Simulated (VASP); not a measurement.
# PrHRh3 (P4/mmm) in VASP: a series of runs

Runs on PrHRh3. Level: PBE. Tasks: single point.

Program: VASP 6.6.1. These are calculated values, not measurements. Logs are shortened: lines on timing, memory, paths and dates and some standing lists are left out, and cuts for length are marked.

### 1 The cell of the first run

Symmetry: P4/mmm, No. 123, tetragonal system. Conventional cell: a = 3.524 Å, b = 3.524 Å, c = 6.139 Å, α = 90.00°, β = 90.00°, γ = 90.00°. Within 3.3 Å of Pr (site symmetry 4/mmm) lie 4 H at 2.49 Å and 10 Rh at 3.07 to 3.09 Å. Within 2.5 Å of H (site symmetry 4/mmm) lie 2 Rh at 1.83 Å and 4 Pr at 2.49 Å. Rh (site symmetry 4/mmm) has 12 Rh at 2.78 to 3.52 Å and 2 Pr at 3.07 Å within 3.7 Å. Rh (site symmetry 4mm) has 1 H at 1.83 Å and 1 Rh at 2.48 Å within 2.5 Å.

The cell was generated, and may not be a known phase.

### 2 Single point, PBE

Input file INCAR:

```
  ALGO = Normal
  EDIFF = 1E-6
  ENCUT = 500
  GGA = PE
  GGA_COMPAT = F
  ISIF = 2
  ISMEAR = 0
  LASPH = T
  LCHARG = T
  LELF = T
  LMAXMIX = 6
  LREAL = F
  LVHAR = T
  LWAVE = F
  NBANDS = 36
  NELM = 200
  PREC = Accurate
  SIGMA = 0.1
```

Input file KPOINTS:

```
k-points
0
Gamma
  6 6 4
```

Input file POSCAR:

```
PrHRh3
1.0
    3.5242147169      0.0000000000      0.0000000000
    0.0000000000      3.5242147169      0.0000000000
    0.0000000000      0.0000000000      6.1387526395
Pr H Rh
1 1 3
Direct
    0.5000000000      0.5000000000      0.5000000000
    0.0000000000      0.0000000000      0.5000000000
    0.5000000000      0.5000000000      0.0000000000
    0.0000000000      0.0000000000      0.7979224083
    0.0000000000      0.0000000000      0.2020775917
```

Potentials or basis: VASP PAW PBE potentials, release 64 (Pr_3, H, Rh_pv), 4f in core.

Started as:

```sh
$ cat potpaw_PBE.64/Pr_3/POTCAR potpaw_PBE.64/H/POTCAR potpaw_PBE.64/Rh_pv/POTCAR > POTCAR
$ mpirun -np 1 vasp_std > vasp.out
```

OUTCAR:

```text
EDIFF = 1E-6
   ENCUT = 500
   GGA = PE
   ISIF = 2
   ISMEAR = 0
   LASPH = T
   LREAL = F
   NELM = 200
   PREC = Accurate

 ion  position               nearest neighbor table
   1  0.500  0.500  0.500-   3 3.07   3 3.07   5 3.09   4 3.09   4 3.09   5 3.09   4 3.09   5 3.09
                             4 3.09   5 3.09
   2  0.000  0.000  0.500-   4 1.83   5 1.83
   3  0.500  0.500  0.000-   4 2.78   5 2.78   4 2.78   5 2.78   4 2.78   5 2.78   4 2.78   5 2.78
                             1 3.07   1 3.07
   4  0.000  0.000  0.798-   2 1.83   5 2.48   3 2.78   3 2.78   3 2.78   3 2.78   1 3.09   1 3.09
                             1 3.09   1 3.09
   5  0.000  0.000  0.202-   2 1.83   4 2.48   3 2.78   3 2.78   3 2.78   3 2.78   1 3.09   1 3.09
                             1 3.09   1 3.09

  LATTYP: Found a simple tetragonal cell.
 ALAT       =     3.5242147169
 C/A-ratio  =     1.7418781580

  Lattice vectors:

 A1 = (   3.5242147169,   0.0000000000,   0.0000000000)
 A2 = (   0.0000000000,   3.5242147169,   0.0000000000)
 A3 = (   0.0000000000,   0.0000000000,   6.1387526395)

Analysis of symmetry for initial positions (statically):
=====================================================================
 Subroutine PRICEL returns:
 Original cell was already a primitive cell.

 Routine SETGRP: Setting up the symmetry group for a
 simple tetragonal supercell.

 Subroutine GETGRP returns: Found 16 space group operations
 (whereof 16 operations were pure point group operations)
 out of a pool of 16 trial point group operations.

The static configuration has the point symmetry D_4h.

Analysis of symmetry for dynamics (positions and initial velocities):
=====================================================================
 Subroutine PRICEL returns:
 Original cell was already a primitive cell.

 Routine SETGRP: Setting up the symmetry group for a
 simple tetragonal supercell.

 Subroutine GETGRP returns: Found 16 space group operations
 (whereof 16 operations were pure point group operations)
 out of a pool of 16 trial point group operations.

The dynamic configuration has the point symmetry D_4h.

 Subroutine INISYM returns: Found 16 space group operations
 (whereof 16 operations are pure point group operations),
 and found     1 'primitive' translations

----------------------------------------------------------------------------------------

                                     Primitive cell

  volume of cell :      76.2439

  direct lattice vectors                    reciprocal lattice vectors
     3.524214717  0.000000000  0.000000000     0.283751156  0.000000000  0.000000000
     0.000000000  3.524214717  0.000000000     0.000000000  0.283751156  0.000000000
     0.000000000  0.000000000  6.138752639     0.000000000  0.000000000  0.162899543

  length of vectors
     3.524214717  3.524214717  6.138752639     0.283751156  0.283751156  0.162899543

  position of ions in fractional coordinates (direct lattice)
     0.500000000  0.500000000  0.500000000
     0.000000000  0.000000000  0.500000000
     0.500000000  0.500000000  0.000000000
     0.000000000  0.000000000  0.797922408
     0.000000000  0.000000000  0.202077592

  ion indices of the primitive-cell ions
   primitive index   ion index
                 1           1
                 2           2
                 3           3
                 4           4
                 5           5

----------------------------------------------------------------------------------------

 KPOINTS: k-points

Automatic generation of k-mesh.
 Grid dimensions read from file:
 generate k-points for:    6    6    4

 Generating k-lattice:

  Cartesian coordinates                     Fractional coordinates (reciprocal lattice)
     0.047291859  0.000000000  0.000000000     0.166666667  0.000000000  0.000000000
     0.000000000  0.047291859  0.000000000     0.000000000  0.166666667  0.000000000
     0.000000000  0.000000000  0.040724886     0.000000000  0.000000000  0.250000000

  Length of vectors
     0.047291859  0.047291859  0.040724886

  Shift w.r.t. Gamma in fractional coordinates (k-lattice)
     0.000000000  0.000000000  0.000000000

 Subroutine IBZKPT returns following result:
 ===========================================

 Found     30 irreducible k-points:

 Following reciprocal coordinates:
            Coordinates               Weight
  0.000000  0.000000  0.000000      1.000000
  0.166667  0.000000  0.000000      4.000000
  0.333333  0.000000  0.000000      4.000000
  0.500000  0.000000  0.000000      2.000000
  0.166667  0.166667  0.000000      4.000000
  0.333333  0.166667  0.000000      8.000000
[... 16 lines left out ...]
  0.333333  0.000000  0.500000      4.000000
  0.500000  0.000000  0.500000      2.000000
 [... further k-points ...]
   k-points           NKPTS =     30   k-points in BZ     NKDIM =     30   number of bands    NBANDS=     36
   number of dos      NEDOS =    301   number of ions     NIONS =      5
   total plane-waves  NPLWV =  37632
   dimension x,y,z NGX =    28 NGY =   28 NGZ =   48
   dimension x,y,z NGXF=    56 NGYF=   56 NGZF=   96
   ions per type =               1   1   3
   NGX,Y,Z   is equivalent  to a cutoff of  13.21, 13.21, 13.00 a.u.
   NGXF,Y,Z  is equivalent  to a cutoff of  26.42, 26.42, 26.00 a.u.
 SYSTEM =  unknown system
   PREC   = accura    normal or accurate (medium, high low for compatibility)
   ISTART =      0    job   : 0-new  1-cont  2-samecut
   ICHARG =      2    charge: 1-file 2-atom 10-const
   ISPIN  =      1    spin polarized calculation?
   LNONCOLLINEAR =      F non collinear calculations
   LSORBIT =      F    spin-orbit coupling
   LASPH  =      T    aspherical Exc in radial PAW
   ENCUT  =  500.0 eV  36.75 Ry    6.06 a.u.   6.43  6.43 11.19*2*pi/ulx,y,z
   NELM   =    200;   NELMIN=  2; NELMDL= -5     # of ELM steps
   EDIFF  = 0.1E-05   stopping-criterion for ELM
   LREAL  =      F    real-space projection
   EDIFFG = 0.1E-04   stopping-criterion for IOM
   NSW    =      0    number of steps for IOM
   IBRION =     -1    ionic relax: 0-MD 1-quasi-New 2-CG
   NFREE  =      0    steps in history (QN), initial steepest desc. (CG)
   ISIF   =      2    stress and relaxation
   ISYM   =      2    0-nonsym 1-usesym 2-fastsym
   POTIM  = 0.5000    time-step for ionic-motion
   TEBEG  =    0.0;   TEEND  =   0.0 temperature during run
   PSTRESS=    0.0 pullay stress
   NELECT =      57.0000    total number of electrons
   NUPDOWN=      -1.0000    fix difference up-down
   EMIN   =  10.00;   EMAX   =-10.00  energy-range for DOS
   EFERMI =   0.00;   METHOD = LEGACY
   ISMEAR =     0;   SIGMA  =   0.10  broadening in eV -4-tet -1-fermi 0-gaus
   EFERMI_NEDOS =   21; number of points for ismear=-14 and -15
   IALGO  =     38    algorithm
   IMIX   =      4    mixing-type and parameters
     AMIX     =   0.40;   BMIX     =  1.00
     AMIX_MAG =   1.60;   BMIX_MAG =  1.00
  volume/ion in A,a.u.               =      15.25       102.90
  Fermi-wavevector in a.u.,A,eV,Ry     =   1.485815  2.807784 30.036863  2.207647
  Thomas-Fermi vector in A             =   2.599180
   LORBIT       =      0    0 simple, 1 ext, 2 COOP (PROOUT), +10 PAW based schemes
   GGA     = PE    functional components
   LHFCALC =     F    Hartree Fock is set to
   AEXX    =    0.0000 exact exchange contribution
   IVDW    =     0    specifies the selected vdW correction
   LEPSILON=     F    determine dielectric tensor
   LRPA    =     F    only Hartree local field effects (RPA)
 non-spin polarized calculation
 Gauss-broadening in eV      SIGMA  =   0.10
  energy-cutoff  :      500.00
  volume of cell :       76.24
 maximum number of plane-waves:      1958
 NGX is ok and might be reduce to    28

 number of electron      56.9999990 magnetization

 Free energy of the ion-electron system (eV)
  ---------------------------------------------------
  ext. energy  EPLUGINS =         0.00000000
  ---------------------------------------------------
  free energy    TOTEN  =       -30.84867606 eV

  energy without entropy =      -30.82730410  energy(sigma->0) =      -30.83799008

 E-fermi :   7.7536     XC(G=0): -12.2815

 val. band max:        7.7434354317   @ k =   0.5000   0.1667   0.0000
 cond. band min:       7.7620080667   @ k =   0.5000   0.0000   0.5000
 fundamental gap:      0.0185726350
 Fermi energy:         7.7535743683

 k-point     1 :       0.0000    0.0000    0.0000
  band No.  band energies     occupation
      1     -38.5314      2.00000
      2     -38.1733      2.00000
      3     -38.1733      2.00000
      4     -38.1605      2.00000
      5     -38.0674      2.00000
      6     -37.9952      2.00000
[... 28 lines left out ...]
     35      13.4020      0.00000
     36      13.9110      0.00000

 k-point     2 :       0.1667    0.0000    0.0000
  band No.  band energies     occupation
      1     -38.5381      2.00000
      2     -38.1685      2.00000
      3     -38.1561      2.00000
      4     -38.1557      2.00000
      5     -38.0841      2.00000
      6     -37.9948      2.00000
[... 28 lines left out ...]
     35      12.6848      0.00000
     36      13.0054      0.00000

 k-point     3 :       0.3333    0.0000    0.0000
  band No.  band energies     occupation
      1     -38.5504      2.00000
      2     -38.1881      2.00000
      3     -38.1112      2.00000
      4     -38.1077      2.00000
      5     -38.0983      2.00000
      6     -37.9940      2.00000
[... 28 lines left out ...]
     35      11.4887      0.00000
     36      12.9588      0.00000
[... 742 lines left out ...]
 k-point    23 :       0.3333    0.0000    0.5000
  band No.  band energies     occupation
      1     -38.5400      2.00000
      2     -38.1892      2.00000
      3     -38.1103      2.00000
      4     -38.1096      2.00000
      5     -38.1074      2.00000
      6     -37.9946      2.00000
[... 28 lines left out ...]
     35      11.9478      0.00000
     36      12.8098      0.00000

 k-point    24 :       0.5000    0.0000    0.5000
  band No.  band energies     occupation
      1     -38.5460      2.00000
      2     -38.1996      2.00000
      3     -38.1129      2.00000
      4     -38.0600      2.00000
      5     -38.0448      2.00000
      6     -38.0392      2.00000
[... 28 lines left out ...]
     35      11.4386      0.00000
     36      13.0766      0.00000

 [... further k-points ...]
[... 5 lines left out ...]
  --------------------------------------------------------------------------------------
  -------------------------------------------------------------------------------------
  Total       -0.1169737     -0.1169737      0.0171984      0.0000000     -0.0000000      0.0000000
  in kB       -2.4580678     -2.4580678      0.3614040      0.0000000     -0.0000000      0.0000000
  external PRESSURE =      -1.5182439 kB  Pullay stress =       0.0000000 kB

 VOLUME and BASIS-vectors are now :
 -----------------------------------------------------------------------------
  energy-cutoff  :      500.00
  volume of cell :       76.24
      direct lattice vectors                 reciprocal lattice vectors
     3.524214717  0.000000000  0.000000000     0.283751156  0.000000000  0.000000000
     0.000000000  3.524214717  0.000000000     0.000000000  0.283751156  0.000000000
     0.000000000  0.000000000  6.138752639     0.000000000  0.000000000  0.162899543

 POSITION                                       TOTAL-FORCE (eV/Angst)
 -----------------------------------------------------------------------------------
      1.76211      1.76211      3.06938         0.000000      0.000000      0.000000
      0.00000      0.00000      3.06938         0.000000      0.000000      0.000000
      1.76211      1.76211      0.00000         0.000000      0.000000      0.000000
      0.00000      0.00000      4.89825        -0.000000      0.000000     -0.102182
      0.00000      0.00000      1.24050         0.000000      0.000000      0.102182
 -----------------------------------------------------------------------------------
    total drift:                               -0.000000      0.000000     -0.000000

  FREE ENERGIE OF THE ION-ELECTRON SYSTEM (eV)
  ---------------------------------------------------
  free  energy   TOTEN  =       -30.8486760586 eV

  energy  without entropy=      -30.8273041001  energy(sigma->0) =      -30.83799008
```

Wall time 64 s (1 thread of Intel Xeon Platinum 8488C (Sapphire Rapids), shared host); peak memory 0.22 GiB.

Results:

| Property | Result |
| --- | --- |
| Free energy | -30.8487 eV |
| Pressure | -0.2 GPa |
| Largest force | 0.102 eV/Å |
| Band gap on the k mesh | zero (an odd number of electrons rules out a gap without spin polarisation) |

Forces in eV/Å, atoms in the order of the input:
```
Pr   0.000  0.000  0.000
H    0.000  0.000  0.000
Rh   0.000  0.000  0.000
Rh   0.000  0.000 -0.102
Rh   0.000  0.000  0.102
```

Levels at points of the mesh, in eV from the Fermi level:
```csv
k point,band 26,band 27,band 28,band 29,band 30,band 31,band 32,band 33
"(0.00, 0.00, 0.00)",-0.94,-0.94,-0.94,-0.88,0.65,1.28,1.45,4.86
"(0.50, 0.00, 0.00)",-0.68,-0.61,-0.15,0.22,0.38,0.66,0.98,2.14
"(0.50, 0.50, 0.00)",-0.65,-0.48,-0.40,-0.20,1.60,1.60,3.41,3.41
"(0.00, 0.00, 0.50)",-1.11,-0.65,-0.65,-0.13,0.78,1.02,2.80,3.26
"(0.50, 0.00, 0.50)",-0.62,-0.18,0.01,0.71,0.77,0.99,1.53,1.59
"(0.50, 0.50, 0.50)",-0.64,-0.61,-0.61,-0.48,-0.41,0.33,4.02,4.97
```

Caveat: spin-orbit coupling is left out, which moves the levels of the heavy elements; the 4f electrons are frozen in the core, so they carry no moment and show no levels. Spin polarisation is off, so any magnetic state and its effect on volume and gap are missing.

(Continued in part 2 of 2.)

The gap in the log of VASP goes by the Fermi energy; the results here count the filled bands.